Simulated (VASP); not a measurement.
# P (Cmce) in VASP: phonons with r2SCAN

Aim: the phonons of P with r2SCAN.

All numbers are computed with VASP 6.6.1; they aren't measurements. Logs are shortened: lines on timing, memory, paths and dates and some standing lists are left out, and cuts for length are marked.

## Step 1: The cell of the first run

The structure is orthorhombic, space group Cmce (No. 64). Conventional cell: a = 3.316 Å, b = 10.484 Å, c = 4.379 Å, α = 90.00°, β = 90.00°, γ = 90.00°. Within 2.9 Å of P (site symmetry m) lie 3 P at 2.22 to 2.24 Å.

## Step 2: Phonons, r2SCAN

The input, INCAR:

```
PREC = Accurate
ENCUT = 550
EDIFF = 1E-8
ISMEAR = 0
SIGMA = 0.01
LREAL = F
LASPH = T
NELM = 120
ALGO = Normal
ISIF = 2
LWAVE = F
LCHARG = F
METAGGA = R2SCAN
LMIXTAU = T
IBRION = 6
NFREE = 2
POTIM = 0.015
NSW = 1
GGA_COMPAT = F
```

The input, KPOINTS:

```
Automatic mesh
0
Gamma
  6 6 4
```

The input, POSCAR:

```
P
1.0
    1.6582000000     -5.2420000000      0.0000000000
    1.6582000000      5.2420000000      0.0000000000
    0.0000000000      0.0000000000      4.3793000000
P
4
Direct
    0.8983800000      0.1016200000      0.0806800000
    0.6016200000      0.3983800000      0.5806800000
    0.1016200000      0.8983800000      0.9193200000
    0.3983800000      0.6016200000      0.4193200000
```

Potentials or basis: VASP PAW PBE potentials, release 64 (P).

Started as:

```sh
$ cat potpaw_PBE.64/P/POTCAR > POTCAR
$ mpirun -np 1 vasp_std > vasp.out
```

OUTCAR:

```text
PREC = Accurate
   ENCUT = 550
   EDIFF = 1E-8
   ISMEAR = 0
   LREAL = F
   LASPH = T
   NELM = 120
   ISIF = 2
   METAGGA = R2SCAN
   IBRION = 6
   NFREE = 2
   POTIM = 0.015
   NSW = 1

 ion  position               nearest neighbor table
   1  0.898  0.102  0.081-   4 2.22   4 2.22   3 2.24
   2  0.602  0.398  0.581-   3 2.22   3 2.22   4 2.24
   3  0.102  0.898  0.919-   2 2.22   2 2.22   1 2.24
   4  0.398  0.602  0.419-   1 2.22   1 2.22   2 2.24

  LATTYP: Found a base centered orthorhombic cell.
 ALAT       =     3.3164000000
 B/A-ratio  =     3.1612591967
 C/A-ratio  =     1.3204981305

  Lattice vectors:

 A1 = (   1.6582000000,  -5.2420000000,   0.0000000000)
 A2 = (   1.6582000000,   5.2420000000,   0.0000000000)
 A3 = (   0.0000000000,   0.0000000000,   4.3793000000)

Analysis of symmetry for initial positions (statically):
=====================================================================
 Subroutine PRICEL returns:
 Original cell was already a primitive cell.

 Routine SETGRP: Setting up the symmetry group for a
 base centered orthorhombic supercell.

 Subroutine GETGRP returns: Found  8 space group operations
 (whereof  4 operations were pure point group operations)
 out of a pool of  8 trial point group operations.

The static configuration has the point symmetry C_2h.
 The point group associated with its full space group is D_2h.

Analysis of symmetry for dynamics (positions and initial velocities):
=====================================================================
 Subroutine PRICEL returns:
 Original cell was already a primitive cell.

 Routine SETGRP: Setting up the symmetry group for a
 base centered orthorhombic supercell.

 Subroutine GETGRP returns: Found  8 space group operations
 (whereof  4 operations were pure point group operations)
 out of a pool of  8 trial point group operations.

The dynamic configuration has the point symmetry C_2h.
 The point group associated with its full space group is D_2h.

 Subroutine INISYM returns: Found  8 space group operations
 (whereof  4 operations are pure point group operations),
 and found     1 'primitive' translations

----------------------------------------------------------------------------------------

                                     Primitive cell

  volume of cell :      76.1322

  direct lattice vectors                    reciprocal lattice vectors
     1.658200000 -5.242000000  0.000000000     0.301531781 -0.095383441  0.000000000
     1.658200000  5.242000000  0.000000000     0.301531781  0.095383441  0.000000000
     0.000000000  0.000000000  4.379300000     0.000000000  0.000000000  0.228346996

  length of vectors
     5.498017028  5.498017028  4.379300000     0.316258464  0.316258464  0.228346996

  position of ions in fractional coordinates (direct lattice)
     0.898380000  0.101620000  0.080680000
     0.601620000  0.398380000  0.580680000
     0.101620000  0.898380000  0.919320000
     0.398380000  0.601620000  0.419320000

  ion indices of the primitive-cell ions
   primitive index   ion index
                 1           1
                 2           2
                 3           3
                 4           4

----------------------------------------------------------------------------------------

 KPOINTS: Automatic mesh

Automatic generation of k-mesh.
 Grid dimensions read from file:
 generate k-points for:    6    6    4

 Generating k-lattice:

  Cartesian coordinates                     Fractional coordinates (reciprocal lattice)
     0.050255297 -0.015897240  0.000000000     0.166666667  0.000000000  0.000000000
     0.050255297  0.015897240  0.000000000     0.000000000  0.166666667  0.000000000
     0.000000000  0.000000000  0.057086749     0.000000000  0.000000000  0.250000000

  Length of vectors
     0.052709744  0.052709744  0.057086749

  Shift w.r.t. Gamma in fractional coordinates (k-lattice)
     0.000000000  0.000000000  0.000000000

 Subroutine IBZKPT returns following result:
 ===========================================

 Found     39 irreducible k-points:

 Following reciprocal coordinates:
            Coordinates               Weight
  0.000000  0.000000  0.000000      1.000000
  0.166667  0.000000  0.000000      4.000000
  0.333333 -0.000000  0.000000      4.000000
  0.500000  0.000000  0.000000      2.000000
  0.166667  0.166667  0.000000      2.000000
  0.333333  0.166667  0.000000      4.000000
[... 16 lines left out ...]
  0.333333  0.333333  0.250000      4.000000
[... 23 lines left out ...]
   NSW    =     85    number of steps for IOM
   IBRION =      6    ionic relax: 0-MD 1-quasi-New 2-CG
   NFREE  =      2    steps in history (QN), initial steepest desc. (CG)
   ISIF   =      2    stress and relaxation
   ISYM   =      2    0-nonsym 1-usesym 2-fastsym
   POTIM  = 0.0150    time-step for ionic-motion
   TEBEG  =    0.0;   TEEND  =   0.0 temperature during run
   PSTRESS=    0.0 pullay stress
   NELECT =      20.0000    total number of electrons
   NUPDOWN=      -1.0000    fix difference up-down
   EMIN   =  10.00;   EMAX   =-10.00  energy-range for DOS
   EFERMI =   0.00;   METHOD = LEGACY
   ISMEAR =     0;   SIGMA  =   0.01  broadening in eV -4-tet -1-fermi 0-gaus
   EFERMI_NEDOS =   21; number of points for ismear=-14 and -15
   IALGO  =     38    algorithm
   IMIX   =      4    mixing-type and parameters
     AMIX     =   0.40;   BMIX     =  1.00
     AMIX_MAG =   1.60;   BMIX_MAG =  1.00
  volume/ion in A,a.u.               =      19.03       128.44
  Fermi-wavevector in a.u.,A,eV,Ry     =   1.048484  1.981348 14.957149  1.099319
  Thomas-Fermi vector in A             =   2.183408
   LORBIT       =      0    0 simple, 1 ext, 2 COOP (PROOUT), +10 PAW based schemes
   METAGGA = R2SCAN    functional components
   LHFCALC =     F    Hartree Fock is set to
   AEXX    =    0.0000 exact exchange contribution
   IVDW    =     0    specifies the selected vdW correction
   LEPSILON=     F    determine dielectric tensor
   LRPA    =     F    only Hartree local field effects (RPA)
 finite differences with symmetry
 non-spin polarized calculation
 Gauss-broadening in eV      SIGMA  =   0.01
  energy-cutoff  :      550.00
  volume of cell :       76.13
 maximum number of plane-waves:      2250
   NGX = 21   NGY = 21   NGZ = 17

--------------------------------------- Ionic step        1  -------------------------------------------

 number of electron      19.9999999 magnetization

 Free energy of the ion-electron system (eV)
  ---------------------------------------------------
  ext. energy  EPLUGINS =         0.00000000
  ---------------------------------------------------
  free energy    TOTEN  =       -35.86381945 eV

  energy without entropy =      -35.86381945  energy(sigma->0) =      -35.86381945

------------------------ aborting loop because EDIFF is reached ----------------------------------------

  FORCE on cell =-STRESS in cart. coord.  units (eV):
  Direction    XX          YY          ZZ          XY          YZ          ZX
  --------------------------------------------------------------------------------------
  -------------------------------------------------------------------------------------
  Total        0.0895633      0.4915064     -0.0431140      0.0000000      0.0000000      0.0000000
  in kB        1.8848300     10.3435868     -0.9073202      0.0000000      0.0000000      0.0000000
  external PRESSURE =       3.7736989 kB  Pullay stress =       0.0000000 kB
[... 215 lines left out ...]
--------------------------------------- Ionic step        7  -------------------------------------------

 number of electron      19.9999999 magnetization

 Free energy of the ion-electron system (eV)
  ---------------------------------------------------
  ext. energy  EPLUGINS =         0.00000000
  ---------------------------------------------------
  free energy    TOTEN  =       -35.85836765 eV

  energy without entropy =      -35.85836765  energy(sigma->0) =      -35.85836765

 E-fermi :   6.7332     XC(G=0): -10.2950

 val. band max:        6.6480197108   @ k =   0.5000   0.5000   0.0000
 cond. band min:       6.7850056314   @ k =   0.5000   0.5000   0.0000
 fundamental gap:      0.1369859206
 Fermi energy:         6.7331527581

 k-point     1 :       0.0000    0.0000    0.0000
  band No.  band energies     occupation
      1     -10.0849      2.00000
      2      -6.8736      2.00000
      3      -3.5026      2.00000
      4      -0.7498      2.00000
      5       1.3718      2.00000
      6       1.7359      2.00000
      7       2.2719      2.00000
      8       3.5560      2.00000
      9       3.8415      2.00000
     10       5.0727      2.00000
     11       7.4652      0.00000
     12       7.9437      0.00000
     13       8.7124      0.00000
     14       9.7246      0.00000
[... 377 lines left out ...]
      1      -9.1756      2.00000
      2      -7.3214      2.00000
      3      -3.9177      2.00000
      4      -1.5250      2.00000
      5       0.3993      2.00000
      6       1.8206      2.00000
      7       2.5560      2.00000
      8       3.1131      2.00000
      9       5.1505      2.00000
     10       5.3629      2.00000
     11       7.8526      0.00000
     12       8.6786      0.00000
     13       9.5190      0.00000
     14      10.4434      0.00000

 [... further k-points ...]

------------------------ aborting loop because EDIFF is reached ----------------------------------------

  FORCE on cell =-STRESS in cart. coord.  units (eV):
  Direction    XX          YY          ZZ          XY          YZ          ZX
  --------------------------------------------------------------------------------------
  -------------------------------------------------------------------------------------
  Total        0.0434759      0.5411223     -0.2567167      0.0000000      0.0922536      0.0000000
  in kB        0.9149349     11.3877369     -5.4025156      0.0000000      1.9414468      0.0000000
  external PRESSURE =       2.3000521 kB  Pullay stress =       0.0000000 kB
[... 19 lines left out ...]
  FREE ENERGIE OF THE ION-ELECTRON SYSTEM (eV)
  ---------------------------------------------------
  free  energy   TOTEN  =       -35.8583676464 eV

  energy  without entropy=      -35.8583676464  energy(sigma->0) =      -35.85836765

 INTERNAL STRAIN TENSORS FROM DISPLACED ATOMS
 ============================================

 INTERNAL STRAIN TENSOR FOR ION    1 for displacements in x,y,z  (eV/Angst):
          X           Y           Z          XY          YZ          ZX
  --------------------------------------------------------------------------------
  x     0.00000     0.00000     0.00000    -4.54642     0.00000    11.40445
  y    -0.88292   -15.85861    -2.07226     0.00000     1.03363     0.00000
  z     3.40518    -3.31189    14.27135     0.00000    -6.15303     0.00000

 INTERNAL STRAIN TENSOR FOR ION    4 for displacements in x,y,z  (eV/Angst):
          X           Y           Z          XY          YZ          ZX
  --------------------------------------------------------------------------------
  x     0.00000     0.00000     0.00000    -4.54642     0.00000   -11.40445
  y    -0.88292   -15.85861    -2.07226     0.00000    -1.03363     0.00000
  z    -3.40518     3.31189   -14.27135     0.00000    -6.15303     0.00000

 Eigenvectors and eigenvalues of the dynamical matrix
 ----------------------------------------------------

   1 f  =   13.961709 THz    87.724003 2PiTHz  465.712472 cm-1    57.740961 meV
             X         Y         Z           dx          dy          dz
      1.658200 -4.176616  0.353322    -0.000000    0.000015   -0.500000
      1.658200 -1.065384  2.542972     0.000000    0.000015    0.500000
      1.658200  4.176616  4.025978    -0.000000    0.000015   -0.500000
      1.658200  1.065384  1.836328     0.000000    0.000015    0.500000
[... 57 lines left out ...]
  10 f  =    0.000000 THz     0.000001 2PiTHz    0.000003 cm-1     0.000000 meV
             X         Y         Z           dx          dy          dz
      1.658200 -4.176616  0.353322     0.500000   -0.000000   -0.000000
      1.658200 -1.065384  2.542972     0.500000   -0.000000   -0.000000
      1.658200  4.176616  4.025978     0.500000   -0.000000   -0.000000
      1.658200  1.065384  1.836328     0.500000   -0.000000   -0.000000

  11 f/i=    0.000418 THz     0.002626 2PiTHz    0.013943 cm-1     0.001729 meV
             X         Y         Z           dx          dy          dz
      1.658200 -4.176616  0.353322     0.000000    0.500000    0.000015
      1.658200 -1.065384  2.542972     0.000000    0.500000   -0.000015
      1.658200  4.176616  4.025978     0.000000    0.500000    0.000015
      1.658200  1.065384  1.836328     0.000000    0.500000   -0.000015

  12 f/i=    0.003563 THz     0.022385 2PiTHz    0.118840 cm-1     0.014734 meV
             X         Y         Z           dx          dy          dz
      1.658200 -4.176616  0.353322    -0.000000    0.000617   -0.500000
      1.658200 -1.065384  2.542972    -0.000000   -0.000617   -0.500000
      1.658200  4.176616  4.025978    -0.000000    0.000617   -0.500000
      1.658200  1.065384  1.836328    -0.000000   -0.000617   -0.500000

 ELASTIC MODULI CONTR FROM IONIC RELAXATION (kBar)
 Direction    XX          YY          ZZ          XY          YZ          ZX
 --------------------------------------------------------------------------------
 XX         -53.2749    -73.5521   -211.0695      0.0000     -0.0000     -0.0000
 YY         -73.5521  -1296.4998   -175.0285     -0.0000     -0.0000     -0.0000
 ZZ        -211.0695   -175.0285   -847.5687      0.0000     -0.0000     -0.0000
 XY           0.0000     -0.0000      0.0000   -387.8309      0.0000      0.0000
 YZ          -0.0000     -0.0000     -0.0000      0.0000   -517.2980      0.0000
 ZX          -0.0000     -0.0000     -0.0000      0.0000      0.0000   -525.5515
 --------------------------------------------------------------------------------
```

Run time: 42 min. Hardware: 1 thread of AMD EPYC (Zen 4), shared host; peak memory 0.28 GiB.

What came out:

```
Highest phonon frequency at Γ : 466 cm⁻¹
```

Phonon frequencies in cm⁻¹ (negative: imaginary):
```tsv
q point	frequencies
(0.000, 0.000, 0.000)	0 0 0 96 198 231 360 420 428 430 463 466
```

Caveat: the PAW data sets were made with another functional, which shifts forces and pressure a little.
